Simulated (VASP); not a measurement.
# Cr (Pm-3m) in VASP: a series of runs

Runs on Cr. Level: LDA. Tasks: single point.

Program: VASP 6.6.1. These are calculated values, not measurements. Logs are shortened: lines on timing, memory, paths and dates and some standing lists are left out, and cuts for length are marked.

### Step 1. The cell of the first run

It takes space group Pm-3m (No. 221, cubic). The conventional cell has a = 2.251 Å, b = 2.251 Å, c = 2.251 Å, α = 90.00°, β = 90.00°, γ = 90.00°. Cr (site symmetry m-3m) has 6 Cr at 2.25 Å within 3.0 Å.

### Step 2. Single point, LDA (volume scaled by 0.96)

Contents of INCAR:

```
SYSTEM = Cr
PREC     = Accurate       ! precision mode
ENCUT    = 520            ! plane-wave cutoff, eV
EDIFF    = 1E-7           ! SCF threshold, eV
ISMEAR   = -1             ! smearing method
SIGMA    = 0.1            ! smearing width, eV
LREAL    = .False.        ! projectors in reciprocal space
LASPH    = .True.         ! aspherical terms in the spheres
NELM     = 100            ! most SCF steps
ALGO     = Normal         ! electronic algorithm
ISIF     = 2              ! what is computed and relaxed
LWAVE    = .False.        ! write WAVECAR
LCHARG   = .False.        ! write CHGCAR
GGA      = CA             ! functional
NBANDS   = 12             ! bands
```

Contents of KPOINTS:

```
Automatic mesh
0
Gamma
  15 15 15
  0 0 0
```

Contents of POSCAR:

```
Cr
1.0
    2.2513737609      0.0000000000      0.0000000000
    0.0000000000      2.2513737609      0.0000000000
    0.0000000000      0.0000000000      2.2513737609
Cr
1
Direct
    0.0000000000      0.0000000000      0.0000000000
```

Potentials or basis: VASP PAW LDA potentials, release 64 (Cr_pv).

Started as:

```sh
$ cat potpaw_LDA.64/Cr_pv/POTCAR > POTCAR
$ mpirun -np 1 vasp_std > vasp.out
```

OUTCAR:

```text
SYSTEM = Cr
   PREC = Accurate
   ENCUT = 520
   EDIFF = 1E-7
   ISMEAR = -1
   LREAL = .False.
   LASPH = .True.
   NELM = 100
   ISIF = 2
   GGA = CA

 ion  position               nearest neighbor table
   1  0.000  0.000  0.000-

  LATTYP: Found a simple cubic cell.
 ALAT       =     2.2513737609

  Lattice vectors:

 A1 = (   2.2513737609,   0.0000000000,   0.0000000000)
 A2 = (   0.0000000000,   2.2513737609,   0.0000000000)
 A3 = (   0.0000000000,   0.0000000000,   2.2513737609)

Analysis of symmetry for initial positions (statically):
=====================================================================
 Subroutine PRICEL returns:
 Original cell was already a primitive cell.

 Routine SETGRP: Setting up the symmetry group for a
 simple cubic supercell.

 Subroutine GETGRP returns: Found 48 space group operations
 (whereof 48 operations were pure point group operations)
 out of a pool of 48 trial point group operations.

The static configuration has the point symmetry O_h .

Analysis of symmetry for dynamics (positions and initial velocities):
=====================================================================
 Subroutine PRICEL returns:
 Original cell was already a primitive cell.

 Routine SETGRP: Setting up the symmetry group for a
 simple cubic supercell.

 Subroutine GETGRP returns: Found 48 space group operations
 (whereof 48 operations were pure point group operations)
 out of a pool of 48 trial point group operations.

The dynamic configuration has the point symmetry O_h .

 Subroutine INISYM returns: Found 48 space group operations
 (whereof 48 operations are pure point group operations),
 and found     1 'primitive' translations

----------------------------------------------------------------------------------------

                                     Primitive cell

  volume of cell :      11.4115

  direct lattice vectors                    reciprocal lattice vectors
     2.251373761  0.000000000  0.000000000     0.444173250  0.000000000  0.000000000
     0.000000000  2.251373761  0.000000000     0.000000000  0.444173250  0.000000000
     0.000000000  0.000000000  2.251373761     0.000000000  0.000000000  0.444173250

  length of vectors
     2.251373761  2.251373761  2.251373761     0.444173250  0.444173250  0.444173250

  position of ions in fractional coordinates (direct lattice)
     0.000000000  0.000000000  0.000000000

  ion indices of the primitive-cell ions
   primitive index   ion index
                 1           1

----------------------------------------------------------------------------------------

 KPOINTS: Automatic mesh

Automatic generation of k-mesh.
 Grid dimensions read from file:
 generate k-points for:   15   15   15

 Generating k-lattice:

  Cartesian coordinates                     Fractional coordinates (reciprocal lattice)
     0.029611550  0.000000000  0.000000000     0.066666667  0.000000000  0.000000000
     0.000000000  0.029611550  0.000000000     0.000000000  0.066666667  0.000000000
     0.000000000  0.000000000  0.029611550     0.000000000  0.000000000  0.066666667

  Length of vectors
     0.029611550  0.029611550  0.029611550

  Shift w.r.t. Gamma in fractional coordinates (k-lattice)
     0.000000000  0.000000000  0.000000000

 Subroutine IBZKPT returns following result:
 ===========================================

 Found    120 irreducible k-points:

 Following reciprocal coordinates:
            Coordinates               Weight
  0.000000  0.000000  0.000000      1.000000
  0.066667  0.000000  0.000000      6.000000
  0.133333  0.000000  0.000000      6.000000
  0.200000  0.000000  0.000000      6.000000
  0.266667  0.000000  0.000000      6.000000
  0.333333  0.000000  0.000000      6.000000
[... 16 lines left out ...]
  0.266667  0.200000  0.000000     24.000000
  0.333333  0.200000  0.000000     24.000000
 [... further k-points ...]
   k-points           NKPTS =    120   k-points in BZ     NKDIM =    120   number of bands    NBANDS=     12
   number of dos      NEDOS =    301   number of ions     NIONS =      1
   total plane-waves  NPLWV =   5832
   dimension x,y,z NGX =    18 NGY =   18 NGZ =   18
   dimension x,y,z NGXF=    36 NGYF=   36 NGZF=   36
   ions per type =               1
   NGX,Y,Z   is equivalent  to a cutoff of  13.29, 13.29, 13.29 a.u.
   NGXF,Y,Z  is equivalent  to a cutoff of  26.58, 26.58, 26.58 a.u.
 SYSTEM =  Cr
   PREC   = accura    normal or accurate (medium, high low for compatibility)
   ISTART =      0    job   : 0-new  1-cont  2-samecut
   ICHARG =      2    charge: 1-file 2-atom 10-const
   ISPIN  =      1    spin polarized calculation?
   LNONCOLLINEAR =      F non collinear calculations
   LSORBIT =      F    spin-orbit coupling
   LASPH  =      T    aspherical Exc in radial PAW
   ENCUT  =  520.0 eV  38.22 Ry    6.18 a.u.   4.19  4.19  4.19*2*pi/ulx,y,z
   NELM   =    100;   NELMIN=  2; NELMDL= -5     # of ELM steps
   EDIFF  = 0.1E-06   stopping-criterion for ELM
   LREAL  =      F    real-space projection
   EDIFFG = 0.1E-05   stopping-criterion for IOM
   NSW    =      0    number of steps for IOM
   IBRION =     -1    ionic relax: 0-MD 1-quasi-New 2-CG
   NFREE  =      0    steps in history (QN), initial steepest desc. (CG)
   ISIF   =      2    stress and relaxation
   ISYM   =      2    0-nonsym 1-usesym 2-fastsym
   POTIM  = 0.5000    time-step for ionic-motion
   TEBEG  =    0.0;   TEEND  =   0.0 temperature during run
   PSTRESS=    0.0 pullay stress
   NELECT =      12.0000    total number of electrons
   NUPDOWN=      -1.0000    fix difference up-down
   EMIN   =  10.00;   EMAX   =-10.00  energy-range for DOS
   EFERMI =   0.00;   METHOD = LEGACY
   ISMEAR =    -1;   SIGMA  =   0.10  broadening in eV -4-tet -1-fermi 0-gaus
   EFERMI_NEDOS =   21; number of points for ismear=-14 and -15
   IALGO  =     38    algorithm
   IMIX   =      4    mixing-type and parameters
     AMIX     =   0.40;   BMIX     =  1.00
     AMIX_MAG =   1.60;   BMIX_MAG =  1.00
  volume/ion in A,a.u.               =      11.41        77.01
  Fermi-wavevector in a.u.,A,eV,Ry     =   1.664770  3.145960 37.708003  2.771460
  Thomas-Fermi vector in A             =   2.751256
   LORBIT       =      0    0 simple, 1 ext, 2 COOP (PROOUT), +10 PAW based schemes
   GGA     = CA    functional components
   LHFCALC =     F    Hartree Fock is set to
   AEXX    =    0.0000 exact exchange contribution
   IVDW    =     0    specifies the selected vdW correction
   LEPSILON=     F    determine dielectric tensor
   LRPA    =     F    only Hartree local field effects (RPA)
 non-spin polarized calculation
  energy-cutoff  :      520.00
  volume of cell :       11.41
 maximum number of plane-waves:       320
 NGX is ok and might be reduce to    18
   NGX =  9   NGY =  9   NGZ =  9

 number of electron      11.9999999 magnetization

 Free energy of the ion-electron system (eV)
  ---------------------------------------------------
  ext. energy  EPLUGINS =         0.00000000
  ---------------------------------------------------
  free energy    TOTEN  =        -9.58959294 eV

  energy without entropy =       -9.54271968  energy(sigma->0) =       -9.56615631

 E-fermi :  11.0371     XC(G=0): -13.9332

 val. band max:       11.0363648952   @ k =   0.4000   0.3333   0.2000
 cond. band min:      11.0408994208   @ k =   0.4667   0.2667   0.1333
 fundamental gap:      0.0045345257
 Fermi energy:        11.0370836733

 k-point     1 :       0.0000    0.0000    0.0000
  band No.  band energies     occupation
      1     -30.9221      2.00000
      2     -30.9221      2.00000
      3     -30.9221      2.00000
      4       3.3690      2.00000
      5       7.3742      2.00000
      6       7.3742      2.00000
      7      13.8876      0.00000
      8      13.8876      0.00000
      9      13.8876      0.00000
     10      16.9032      0.00000
     11      32.0863      0.00000
     12      32.0863      0.00000

 k-point     2 :       0.0667    0.0000    0.0000
  band No.  band energies     occupation
      1     -30.9897      2.00000
      2     -30.9163      2.00000
      3     -30.9163      2.00000
      4       3.5262      2.00000
      5       7.4100      2.00000
      6       7.5006      2.00000
      7      13.7692      0.00000
      8      13.7692      0.00000
      9      13.8967      0.00000
     10      16.9032      0.00000
     11      30.7867      0.00000
     12      32.3272      0.00000

 k-point     3 :       0.1333    0.0000    0.0000
  band No.  band energies     occupation
      1     -31.1787      2.00000
      2     -30.9000      2.00000
      3     -30.9000      2.00000
      4       3.9761      2.00000
      5       7.5122      2.00000
      6       7.8685      2.00000
      7      13.4453      0.00000
      8      13.4453      0.00000
      9      13.9224      0.00000
     10      16.9031      0.00000
     11      28.3584      0.00000
     12      33.0199      0.00000
[... 286 lines left out ...]
 k-point    23 :       0.2667    0.2000    0.0000
  band No.  band energies     occupation
      1     -31.6947      2.00000
      2     -31.3556      2.00000
      3     -30.8035      2.00000
      4       6.3913      2.00000
      5       8.4354      2.00000
      6       9.7355      2.00000
      7      12.0551      0.00008
      8      12.6256      0.00000
      9      13.2068      0.00000
     10      16.9030      0.00000
     11      24.4939      0.00000
     12      28.3597      0.00000

 k-point    24 :       0.3333    0.2000    0.0000
  band No.  band energies     occupation
      1     -31.9736      2.00000
      2     -31.3229      2.00000
      3     -30.7774      2.00000
      4       7.0072      2.00000
      5       8.5243      2.00000
      6      10.0147      1.99993
      7      12.2191      0.00001
      8      12.5022      0.00000
      9      13.2611      0.00000
     10      16.9030      0.00000
     11      22.4431      0.00000
     12      29.2123      0.00000

 [... further k-points ...]
[... 5 lines left out ...]
  --------------------------------------------------------------------------------------
  -------------------------------------------------------------------------------------
  Total        0.7769116      0.7769116      0.7769116     -0.0000000      0.0000000     -0.0000000
  in kB      109.0785649    109.0785649    109.0785649     -0.0000000      0.0000000     -0.0000000
  external PRESSURE =     109.0785649 kB  Pullay stress =       0.0000000 kB

 VOLUME and BASIS-vectors are now :
 -----------------------------------------------------------------------------
  energy-cutoff  :      520.00
  volume of cell :       11.41
      direct lattice vectors                 reciprocal lattice vectors
     2.251373761  0.000000000  0.000000000     0.444173250  0.000000000  0.000000000
     0.000000000  2.251373761  0.000000000     0.000000000  0.444173250  0.000000000
     0.000000000  0.000000000  2.251373761     0.000000000  0.000000000  0.444173250

 POSITION                                       TOTAL-FORCE (eV/Angst)
 -----------------------------------------------------------------------------------
      0.00000      0.00000      0.00000         0.000000      0.000000      0.000000
 -----------------------------------------------------------------------------------
    total drift:                                0.000000      0.000000      0.000000

  FREE ENERGIE OF THE ION-ELECTRON SYSTEM (eV)
  ---------------------------------------------------
  free  energy   TOTEN  =        -9.5895929439 eV

  energy  without entropy=       -9.5427196829  energy(sigma->0) =       -9.56615631
```

Run time: 15 s. Hardware: 1 thread of Intel Xeon 8259CL, shared host; peak memory 0.12 GiB.

Results:

| Quantity | Value |
| --- | --- |
| Free energy | -9.5896 eV |
| Pressure | 10.9 GPa |
| Band gap on the k mesh | zero (band 6 reaches 12.15 eV, above the bottom of band 7 at 10.21 eV) |

Caveat: the cell differs from its parent crystal (volume scaled by 0.96); the run has no spin polarisation. Spin polarisation is off, so any magnetic state and its effect on volume and gap are missing.

### Step 3. Single point, LDA

This run uses another cell than the first one, of 11.89 Å³/atom, 1.042 times its volume.

Contents of INCAR:

```
SYSTEM = Cr
PREC = Accurate ; ENCUT = 520
EDIFF = 1E-7 ; ISMEAR = -1
SIGMA = 0.1 ; LREAL = .False.
LASPH = .True. ; NELM = 60
ALGO = Normal ; ISIF = 2
LWAVE = .False. ; LCHARG = .True.
GGA = CA ; LELF = .True.
LVHAR = .True. ; NBANDS = 12
```

Contents of KPOINTS:

```
regular mesh
0
Gamma
  15 15 15
  0 0 0
```

Contents of POSCAR:

```
Cr
1.0
    2.2822183303      0.0000000000      0.0000000000
    0.0000000000      2.2822183303      0.0000000000
    0.0000000000      0.0000000000      2.2822183303
Cr
1
Direct
    0.0000000000      0.0000000000      0.0000000000
```

Potentials or basis: VASP PAW LDA potentials, release 64 (Cr_pv).

Started as:

```sh
$ cat potpaw_LDA.64/Cr_pv/POTCAR > POTCAR
$ mpirun -np 1 vasp_std > vasp.out
```

Run time: 16 s. Hardware: 1 thread of Intel Xeon 8259CL, shared host; peak memory 0.13 GiB.

It converged, with:

| Quantity | Value |
| --- | --- |
| Free energy | -9.6068 eV |
| Pressure | 0.9 GPa |
| Band gap on the k mesh | zero (band 6 reaches 11.52 eV, above the bottom of band 7 at 9.67 eV) |

Levels at points of the mesh, in eV from the Fermi level:
```
           k point  band 3  band 4  band 5  band 6  band 7  band 8  band 9  band 10
(0.00, 0.00, 0.00)  -42.01   -7.52   -3.47   -3.47    2.70    2.70    2.70     5.83
```

Caveat: the run has no spin polarisation.

### Step 4. Single point, LDA (volume scaled by 1.04)

Contents of INCAR:

```
SYSTEM = Cr
  PREC = Accurate
  ENCUT = 520
  EDIFF = 1E-7
  ISMEAR = -1
  SIGMA = 0.1
  LREAL = .FALSE.
  LASPH = .TRUE.
  NELM = 80
  ALGO = Normal
  ISIF = 2
  LWAVE = .FALSE.
  LCHARG = .FALSE.
  NBANDS = 12
```

Contents of KPOINTS:

```
Automatic mesh
0
G
  15 15 15
  0 0 0
```

Contents of POSCAR:

```
Cr
1.0
    2.3122509629      0.0000000000      0.0000000000
    0.0000000000      2.3122509629      0.0000000000
    0.0000000000      0.0000000000      2.3122509629
Cr
1
Direct
    0.0000000000      0.0000000000      0.0000000000
```

Started as:

```sh
$ cat potpaw_LDA.64/Cr_pv/POTCAR > POTCAR
$ mpirun -np 1 vasp_std > vasp.out
```

Run time: 17 s. Hardware: 1 thread of Intel Xeon 8259CL, shared host; peak memory 0.13 GiB.

The run converged. Its results:

```
Free energy            : -9.5969 eV
Pressure               : -7.4 GPa
Band gap on the k mesh : zero (band 6 reaches 10.92 eV, above the bottom of band 7 at 9.17 eV)
```

Levels at points of the mesh, in eV from the Fermi level:
| k point | band 4 | band 5 | band 6 | band 7 | band 8 | band 9 |
| --- | --- | --- | --- | --- | --- | --- |
| (0.00, 0.00, 0.00) | -7.38 | -3.29 | -3.29 | 2.57 | 2.57 | 2.57 |

Caveat: the cell differs from its parent crystal (volume scaled by 1.04); the run has no spin polarisation. Spin polarisation is off, so any magnetic state and its effect on volume and gap are missing.

### Step 5. Single point, LDA (volume scaled by 1.08)

Contents of INCAR:

```
ALGO = Normal
EDIFF = 1E-7
ENCUT = 520
ISIF = 2
ISMEAR = -1
LASPH = T
LCHARG = T
LELF = T
LREAL = F
LVHAR = T
LWAVE = F
NBANDS = 12
NELM = 80
PREC = Accurate
SIGMA = 0.1
```

Contents of KPOINTS:

```
k-points
0
Gamma
  15 15 15
```

Contents of POSCAR:

```
Cr
1.0
    2.3415230699      0.0000000000      0.0000000000
    0.0000000000      2.3415230699      0.0000000000
    0.0000000000      0.0000000000      2.3415230699
Cr
1
Direct
    0.0000000000      0.0000000000      0.0000000000
```

Started as:

```sh
$ cat potpaw_LDA.64/Cr_pv/POTCAR > POTCAR
$ mpirun -np 1 vasp_std > vasp.out
```

It took 18 s on 1 thread of Intel Xeon 8259CL, shared host; peak memory 0.12 GiB.

Results (log left out):

- Free energy: -9.5648 eV
- Pressure: -14.1 GPa
- Band gap on the k mesh: zero (band 6 reaches 10.37 eV, above the bottom of band 7 at 8.70 eV)

Levels at points of the mesh, in eV from the Fermi level:
```
           k point  band 4  band 5  band 6  band 7  band 8  band 9
(0.00, 0.00, 0.00)   -7.24   -3.12   -3.12    2.44    2.44    2.44
```

Caveat: the cell differs from its parent crystal (volume scaled by 1.08); the run has no spin polarisation. Spin polarisation is off, so any magnetic state and its effect on volume and gap are missing.

### Step 6. Overview

| cell | gap on the mesh (eV) | pressure (GPa) |
| --- | --- | --- |
| a = 2.251 Å, 1 atom | none | 10.9 |
| a = 2.282 Å, 1 atom | none | 0.9 |
| a = 2.312 Å, 1 atom | none | -7.4 |
| a = 2.342 Å, 1 atom | none | -14.1 |

Alike in all rows: task single point; level LDA; potentials or basis VASP PAW LDA potentials, release 64 (Cr_pv); no spin polarisation; k mesh 15 × 15 × 15; cutoff (eV) 520; smearing fermi-dirac 0.1 eV.

Caveats: the run has no spin polarisation.

Absolute energies hang on the potentials; compare differences alone.
